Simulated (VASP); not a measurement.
In2BAs3, 6 atoms in the cell. The structure is tetragonal, space group P-4m2 (No. 115). The conventional cell has a = 3.682 Å, b = 3.682 Å, c = 8.257 Å, α = 90.00°, β = 90.00°, γ = 90.00°. In (site symmetry 2mm) has 7 As at 2.79 to 2.88 Å and 2 B at 2.86 Å and 4 In at 3.68 Å within 3.7 Å. B (site symmetry -4m2) has 4 As at 2.60 Å and 4 In at 2.86 Å within 3.4 Å. As (site symmetry 2mm) has 5 In at 2.79 to 2.88 Å and 10 As at 3.21 to 3.68 Å and 2 B at 3.68 Å within 3.7 Å. As (site symmetry -4m2) has 4 B at 2.60 Å and 4 In at 2.86 Å within 3.4 Å. The cell was generated, and may not be a known phase.

```yaml
Program: VASP 6.6.1
Task: relaxation of cell and atoms
Functional: PBE
Potentials_or_basis: VASP PAW PBE potentials, release 64 (In_d, B, As)
Cutoff: 600 eV
k_mesh: 6 × 6 × 2
Occupations: gaussian, width 0.1 eV
Spin: no spin polarisation
Dipole_correction: no
Further_INCAR_settings: ALGO = Normal; EDIFF = 1e-06; IBRION = 2; EDIFFG = -0.04; NSW = 90; ISIF = 3
```

Potentials or basis: VASP PAW PBE potentials, release 64 (In_d, B, As).

Launch:

```sh
$ cat potpaw_PBE.64/In_d/POTCAR potpaw_PBE.64/B/POTCAR potpaw_PBE.64/As/POTCAR > POTCAR
$ mpirun -np 1 vasp_std > vasp.out
```

Hardware: 1 thread of AMD EPYC 9R45 96-Core Processor (Zen 5) (shared host).

Q: Estimate the wall time of this run.

A: Wall time 13 min on 1 thread of AMD EPYC 9R45 96-Core Processor (Zen 5), on a shared host, peak memory 0.26 GiB. Counts: scf iterations 223, k points 20, ion steps 26.
